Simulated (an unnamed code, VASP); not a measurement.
**One calculation of Ga2O3, two programs**

File INCAR:

```
  PREC = Accurate
  ENCUT = 520
  EDIFF = 1E-6
  ISMEAR = -1
  SIGMA = 0.02
  LREAL = False
  LASPH = True
  NELM = 60
  ALGO = Normal
  ISIF = 2
  LWAVE = False
  LCHARG = False
  GGA = PE
  NBANDS = 55
```

KPOINTS

```
Automatic mesh
0
Gamma
  8 8 4
```

Contents of POSCAR:

```
Ga2O3
1.0
    6.1274132876     -1.5195579568     -0.0026917750
    6.1274132876      1.5195579568     -0.0026917750
   -1.3836386898      0.0000000000      5.8103160760
Ga O
4 6
Direct
    0.3420812442      0.3420812442      0.6833318134
    0.6579187558      0.6579187558      0.3166681866
    0.9070879164      0.9070879164      0.2003000248
    0.0929120836      0.0929120836      0.7996999752
    0.5055298793      0.5055298793      0.7448661480
    0.4944701207      0.4944701207      0.2551338520
    0.8264575178      0.8264575178      0.4348198589
    0.1735424822      0.1735424822      0.5651801411
    0.1627116290      0.1627116290      0.1113498303
    0.8372883710      0.8372883710      0.8886501697
```

Input for the unnamed code:

```yaml
crystal:
  lattice:
    - [6.1274132876, -1.5195579568, -0.002691775]
    - [6.1274132876, 1.5195579568, -0.002691775]
    - [-1.3836386898, 0.0, 5.810316076]
  atoms:
    - { symbol: Ga, position: [0.3420812442, 0.3420812442, 0.6833318134] }
    - { symbol: Ga, position: [0.6579187558, 0.6579187558, 0.3166681866] }
    - { symbol: Ga, position: [0.9070879164, 0.9070879164, 0.2003000248] }
    - { symbol: Ga, position: [0.0929120836, 0.0929120836, 0.7996999752] }
    - { symbol: O, position: [0.5055298793, 0.5055298793, 0.744866148] }
    - { symbol: O, position: [0.4944701207, 0.4944701207, 0.255133852] }
    - { symbol: O, position: [0.8264575178, 0.8264575178, 0.4348198589] }
    - { symbol: O, position: [0.1735424822, 0.1735424822, 0.5651801411] }
    - { symbol: O, position: [0.162711629, 0.162711629, 0.1113498303] }
    - { symbol: O, position: [0.837288371, 0.837288371, 0.8886501697] }
kpoints:
  mp_grid: { grid: [8, 8, 4] }
  band_path:
    path:
      - [0.0, 0.0, 0.0]
      - [-0.266303588, 0.266303588, 0.0]
      - [-0.733696412, -0.266303588, 0.0]
      - [-0.5, -0.5, 0.0]
      - [-0.5, -0.5, 0.5]
      - [-0.7419050365, -0.2580949635, 0.5]
      - [-0.2580949635, 0.2580949635, 0.5]
      - [0.0, 0.0, 0.5]
      - [-0.5, 0.0, 0.5]
      - [0.442708, -0.447917, -0.5]
    npoints: 1
hamiltonian:
  xc: pbe
scf:
  occupations: { method: fermi_dirac, width: 0.02 }
  n_extra_bands: 6
output:
  forces: true
  stress: true
  eigenvalues: true
```

Change from the starting cell: uniaxial_z strain +3.0%.

Alike in both runs: task single point; functional PBE; k mesh 8 × 8 × 4; occupations fermi-dirac, width 0.02 eV; no spin polarisation.

|  | VASP | unnamed code |
| --- | --- | --- |
| version | VASP 6.6.1 | unnamed code |
| potentials or method | VASP PAW PBE potentials, release 64 (Ga_d, O) | plane waves, PAW |
| plane-wave cutoff (eV) | 520 | 420 |
| valence electrons in the cell | 88 | 88 |

|  | VASP | unnamed code | unnamed code less VASP |
| --- | --- | --- | --- |
| gap on the k mesh at the Fermi level (eV) | 2.09 | 2.11 | +0.017 |
| pressure (GPa) | 3.3 | 2.7 | -0.57 |
| traceless stress, the component that is largest in VASP (GPa) | -4.72 | -4.70 | +0.019 |
| rms of the force components (eV/Å) | 0.065 | 0.059 | -0.0058 |

Atom by atom the forces differ by 0.009 eV/Å (rms over components). With one functional, cell and mesh, what is left measures potentials, basis and numerics.

Run times:

|  | unnamed code | VASP |
| --- | --- | --- |
| wall time | 9.3 s | not given |
| run on | 2 threads | 1 core |
| processor | AMD EPYC 7R13 (Zen 3) | Intel Xeon 6975P-C (Granite Rapids) |
| launch command | `dft run input.yaml --threads 2 --pin off --max-ram 29491MiB --backend cpu --events-out ev --progress --plain --runs-dir out` | `mpirun -np 1 vasp_std > vasp.out` |

Each run was timed once on a host shared with other jobs, which can slow it. A run may also have computed things that aren't shown. The unnamed code was a development build. These times show the scale of the cost.
